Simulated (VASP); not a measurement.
# Co2HgSe2 (I4/mmm) in VASP: notebook, part 2 of 2

VASP 6.6.1.

## Step 4: Relaxation of cell and atoms, PBE+U

Contents of INCAR:

```
PREC = Accurate ; ENCUT = 600
EDIFF = 1E-7 ; ISMEAR = -1
SIGMA = 0.005 ; LREAL = F
LASPH = T ; NELM = 150
ALGO = Normal ; ISIF = 3
LWAVE = F ; LCHARG = F
LMAXMIX = 4 ; LDAU = T
LDAUTYPE = 2 ; LDAUL = -1 -1 2
LDAUU = 0 0 1 ; LDAUJ = 0 0 0
LDAUPRINT = 1 ; GGA = PE
IBRION = 2 ; NSW = 60
EDIFFG = -0.01
```

Contents of KPOINTS:

```
regular mesh
0
Gamma
  5 5 5
```

Contents of POSCAR:

```
Co2HgSe2
1.0
    0.0000000000      3.7440530000      0.0000000000
    3.7440530000      0.0000000000      0.0000000000
    1.8720260000      1.8720260000     -6.5668480000
Hg Se Co
1 2 2
Direct
    0.0000000000      0.0000000000      0.0000000000
    0.3537000000      0.3537000000      0.2926000000
    0.6463000000      0.6463000000      0.7074000000
    0.7500000000      0.2500000000      0.5000000000
    0.2500000000      0.7500000000      0.5000000000
```

Potentials or basis: VASP PAW PBE potentials, release 64 (Hg, Se, Co).

Command:

```console
> cat potpaw_PBE.64/Hg/POTCAR potpaw_PBE.64/Se/POTCAR potpaw_PBE.64/Co/POTCAR > POTCAR
> mpirun -np 1 vasp_std > vasp.out
```

OUTCAR:

```text
PREC = Accurate
   ENCUT = 600
   EDIFF = 1E-7
   ISMEAR = -1
   LREAL = F
   LASPH = T
   NELM = 150
   ISIF = 3
   GGA = PE
   IBRION = 2
   NSW = 60
   EDIFFG = -0.01

 ion  position               nearest neighbor table
   1  0.000  0.000  0.000-   2 3.27   3 3.27   3 3.27   3 3.27   2 3.27   2 3.27   3 3.27   2 3.27

   2  0.354  0.354  0.293-   4 2.32   5 2.32   5 2.32   4 2.32   1 3.27   1 3.27   1 3.27   1 3.27

   3  0.646  0.646  0.707-   4 2.32   5 2.32   5 2.32   4 2.32   1 3.27   1 3.27   1 3.27   1 3.27

   4  0.750  0.250  0.500-   2 2.32   3 2.32   2 2.32   3 2.32   5 2.65   5 2.65   5 2.65   5 2.65

   5  0.250  0.750  0.500-   2 2.32   3 2.32   2 2.32   3 2.32   4 2.65   4 2.65   4 2.65   4 2.65

  LATTYP: Found a body centered tetragonal cell.
 ALAT       =     3.7440530000
 C/A-ratio  =     3.5078819664

  Lattice vectors:

 A1 = (  -1.8720260000,   1.8720270000,   6.5668480000)
 A2 = (   1.8720270000,  -1.8720260000,   6.5668480000)
 A3 = (   1.8720260000,   1.8720260000,  -6.5668480000)
[... 1444 lines left out ...]
  0.0000  0.7514  0.0000  0.0000 -0.0000
  0.0000  0.0000  0.7650  0.0000 -0.0000
  0.0000  0.0000  0.0000  0.7514  0.0000
 -0.0000 -0.0000 -0.0000  0.0000  0.8283

 occupancies and eigenvectors

  o =  0.6587  v =  1.0000 -0.0000  0.0000 -0.0000  0.0000  0.0000  0.0000  0.0000  0.0000  0.0000      0.0000  0.0000  0.0000  0.0000  0.0000  0.0000  0.0000  0.0000  0.0000  0.0000
  o =  0.6587  v =  0.0000  0.0000  0.0000  0.0000  0.0000  1.0000 -0.0000  0.0000 -0.0000  0.0000      0.0000  0.0000  0.0000  0.0000  0.0000  0.0000  0.0000  0.0000  0.0000  0.0000
  o =  0.7514  v = -0.0000 -0.7094  0.0000 -0.7048 -0.0000  0.0000  0.0000  0.0000  0.0000  0.0000      0.0000  0.0000  0.0000  0.0000  0.0000  0.0000  0.0000  0.0000  0.0000  0.0000
  o =  0.7514  v =  0.0000  0.0000  0.0000  0.0000  0.0000 -0.0000 -0.7094  0.0000 -0.7048 -0.0000      0.0000  0.0000  0.0000  0.0000  0.0000  0.0000  0.0000  0.0000  0.0000  0.0000
  o =  0.7514  v =  0.0000 -0.7048 -0.0000  0.7094 -0.0000  0.0000  0.0000  0.0000  0.0000  0.0000      0.0000  0.0000  0.0000  0.0000  0.0000  0.0000  0.0000  0.0000  0.0000  0.0000
  o =  0.7514  v =  0.0000  0.0000  0.0000  0.0000  0.0000  0.0000 -0.7048 -0.0000  0.7094 -0.0000      0.0000  0.0000  0.0000  0.0000  0.0000  0.0000  0.0000  0.0000  0.0000  0.0000
  o =  0.7650  v =  0.0000  0.0000  1.0000  0.0000  0.0000  0.0000  0.0000  0.0000  0.0000  0.0000      0.0000  0.0000  0.0000  0.0000  0.0000  0.0000  0.0000  0.0000  0.0000  0.0000
  o =  0.7650  v =  0.0000  0.0000  0.0000  0.0000  0.0000  0.0000  0.0000  1.0000  0.0000  0.0000      0.0000  0.0000  0.0000  0.0000  0.0000  0.0000  0.0000  0.0000  0.0000  0.0000
  o =  0.8283  v =  0.0000  0.0000  0.0000  0.0000  0.0000 -0.0000 -0.0000 -0.0000  0.0000  1.0000      0.0000  0.0000  0.0000  0.0000  0.0000  0.0000  0.0000  0.0000  0.0000  0.0000
  o =  0.8283  v = -0.0000 -0.0000 -0.0000  0.0000  1.0000  0.0000  0.0000  0.0000  0.0000  0.0000      0.0000  0.0000  0.0000  0.0000  0.0000  0.0000  0.0000  0.0000  0.0000  0.0000

--------------------------------------- Ionic step       27  -------------------------------------------

 number of electron      41.9999984 magnetization

 Free energy of the ion-electron system (eV)
  ---------------------------------------------------
  ext. energy  EPLUGINS =         0.00000000
  ---------------------------------------------------
  free energy    TOTEN  =       -20.44284106 eV

  energy without entropy =      -20.44257182  energy(sigma->0) =      -20.44270644

 E-fermi :   3.4937     XC(G=0):  -9.5254

 val. band max:        3.3503143196   @ k =  -0.4000   0.2000  -0.0000
 cond. band min:       3.4957228818   @ k =   0.0000   0.0000   0.2000
 fundamental gap:      0.1454085622
 Fermi energy:         3.4937063529
[... 534 lines left out ...]
  FREE ENERGIE OF THE ION-ELECTRON SYSTEM (eV)
  ---------------------------------------------------
  free  energy   TOTEN  =       -20.4428410568 eV

  energy  without entropy=      -20.4425718192  energy(sigma->0) =      -20.44270644

 reached required accuracy - stopping structural energy minimisation
```

OSZICAR:

```text
N       E                     dE             d eps       ncg     rms          rms(c)
DAV:   1     0.359085628906E+03    0.35909E+03   -0.21419E+04   900   0.195E+03
DAV:   2     0.141441695845E+02   -0.34494E+03   -0.33693E+03   903   0.409E+02
DAV:   3    -0.202001522057E+02   -0.34344E+02   -0.33571E+02  1174   0.142E+02
DAV:   4    -0.214597387249E+02   -0.12596E+01   -0.12556E+01   963   0.266E+01
[... 328 lines left out ...]
DAV:   3    -0.204429201240E+02    0.18317E-02   -0.88405E-03  1064   0.155E+00    0.736E-02
DAV:   4    -0.204428673168E+02    0.52807E-04   -0.41700E-04   943   0.164E-01    0.479E-02
DAV:   5    -0.204428455254E+02    0.21791E-04   -0.97428E-05  1329   0.153E-01    0.138E-02
DAV:   6    -0.204428409667E+02    0.45587E-05   -0.22182E-05   985   0.636E-02    0.695E-03
DAV:   7    -0.204428410568E+02   -0.90151E-07   -0.88462E-07   903   0.630E-03
  27 F= -.20442841E+02 E0= -.20442706E+02  d E =-.749535E-04
```

Wall time 10 min (1 thread of Intel Xeon 6975P-C (Granite Rapids), shared host); peak memory 0.26 GiB.

What came out:

```
Free energy                           : -20.4428 eV
Relaxed volume                        : 22.67 Å³/atom
Relaxed cell                          : a = 3.628 Å, b = 3.628 Å, c = 8.984 Å, α = 78.35°, β = 78.35°, γ = 90.00°
Space group after relaxing (to 0.1 Å) : I4/mmm (No. 139)
Energy gained by relaxing             : 99.0 meV/atom
Ionic steps                           : 27
Pressure after relaxing               : 0.0 GPa
Band gap on the k mesh                : zero (bands 21 and 22 overlap by 1.17 eV)
```

Forces in eV/Å, atoms in the order of the input:
```
Hg   0.000  0.000  0.000
Se   0.000  0.000  0.002
Se   0.000  0.000 -0.002
Co   0.000  0.000  0.000
Co   0.000  0.000  0.000
```

Step by step:
```
step  energy change (eV)  largest force (eV/Å)  pressure (GPa)  volume (Å³)
   1              0.0000                0.2315            2.52        92.05
   2             -0.1040                0.6129           -0.77        95.93
   3             -0.1304                0.9354           -2.86        98.94
   4             -0.1934                0.8278           -2.53        99.30
   5             -0.3413                0.6223           -1.20       100.21
   6             -0.4164                0.0015            3.02       101.29
   7             -0.4292                0.1551            1.85       101.11
   8             -0.4537                0.3106            0.74       103.91
   9             -0.4662                0.4874           -0.40       107.35
  10             -0.4873                0.1527            0.12       109.16
  11             -0.4912                0.0300            0.46       110.17
  12             -0.4915                0.0609            0.57       110.46
  13             -0.4916                0.1256            0.72       110.87
  14             -0.4916                0.0879            0.65       110.66
  15             -0.4941                0.0011           -0.16       113.05
  16             -0.4943                0.0180           -0.01       112.56
  17             -0.4945                0.0143           -0.04       112.65
  18             -0.4946                0.0691           -0.15       112.81
  19             -0.4946                0.0448           -0.10       112.74
  20             -0.4948                0.0207            0.04       112.63
  21             -0.4948                0.0196            0.05       112.63
  22             -0.4948                0.0140            0.05       112.69
  23             -0.4949                0.0020            0.05       112.88
  24             -0.4950                0.0349            0.07       113.26
  25             -0.4950                0.0205            0.07       113.10
  26             -0.4950                0.0148            0.04       113.18
  27             -0.4951                0.0023           -0.02       113.35
```

Final structure:
```
Hg Se Co
1.0
     0.00000    3.62848    0.00000
     3.62848    0.00000    0.00000
     1.81424    1.81424   -8.60932
Hg Se Co
1 2 2
Cartesian
  0.0000 0.0000 0.0000
  1.8142 1.8142 -2.8806
  3.6285 3.6285 -5.7287
  1.8142 3.6285 -4.3047
  3.6285 1.8142 -4.3047
```

Levels at points of the mesh, in eV from the Fermi level:
```tsv
k point	band 17	band 18	band 19	band 20	band 21	band 22	band 23	band 24
(0.00, 0.00, 0.00)	-1.24	-0.84	-0.55	-0.55	-0.47	0.00	1.55	1.55
```

Eigenvalues of the final occupation matrices:
| site | spin | trace | eigenvalues |
| --- | --- | --- | --- |
| site 4 d | 1 | 3.75 | 0.66 0.75 0.75 0.77 0.83 |
| site 4 d | 2 | 3.75 | 0.66 0.75 0.75 0.77 0.83 |
| site 5 d | 1 | 3.75 | 0.66 0.75 0.75 0.77 0.83 |
| site 5 d | 2 | 3.75 | 0.66 0.75 0.75 0.77 0.83 |

Caveat: the volume moved by over 15 % at a fixed basis, so the end points are rough; spin-orbit coupling is left out, which moves the levels of the heavy elements; the run has no spin polarisation; U without spin polarisation on a metal has little footing.

The gap in the log of VASP goes by the Fermi energy; the results here count the filled bands.